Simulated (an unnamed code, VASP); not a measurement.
One calculation of HfPb2O4, two programs

```
CELL_PARAMETERS angstrom
-3.07019 3.07019 3.19916
3.07019 -3.07019 3.19916
3.07019 3.07019 -3.19916
ATOMIC_POSITIONS crystal
Hf 0.00000 0.00000 0.00000
Pb 0.75000 0.25000 0.50000
Pb 0.25000 0.75000 0.50000
O 0.23077 0.23077 0.46154
O 0.76923 0.76923 0.53846
O 0.23077 0.76923 0.00000
O 0.76923 0.23077 0.00000
```

Alike in both runs: task single point; functional r2SCAN; dispersion rVV10; k mesh 6 × 6 × 6; occupations fermi-dirac, width 0.03 eV; no spin polarisation.

```csv
,VASP,unnamed code
version,VASP 6.6.1,unnamed code
potentials or method,"VASP PAW PBE potentials, release 64 (Hf_pv, Pb_d, O)","plane waves, PAW"
plane-wave cutoff (eV),660,500
valence electrons in the cell,62,78
```

The unnamed code gave:

| Item | Value |
| --- | --- |
| pressure (GPa) | 0.0 |
| traceless stress, the component that is largest in VASP (GPa) | 0.01 |
| rms of the force components (eV/Å) | 0.002 |

Question: What did VASP give for the same quantities?

Answer: Pressure (GPa): -0.6; traceless stress, the component that is largest in VASP (GPa): 0.65; rms of the force components (eV/Å): 0.076.

VASP's potentials were made for PBE, not for r2SCAN. Atom by atom the forces differ by 0.073 eV/Å (rms over components). VASP's potentials hold 62 valence electrons a cell and the unnamed code's 78, so a difference there can come from the potentials and not from the codes.

Neither program's run includes spin-orbit coupling.

Run times:

- unnamed code: 6.4 s of wall time on 4 threads of an Intel Xeon 6975P-C (Granite Rapids), started by `dft run input.yaml --threads 4 --pin off --max-ram 4608MiB --backend cpu --events-out ev --progress --plain --runs-dir out`.

Each time is that of a single run on a host shared with other jobs, which can slow it. A time includes anything else that the run computed. The unnamed code was a development build. These times show the scale of the cost.
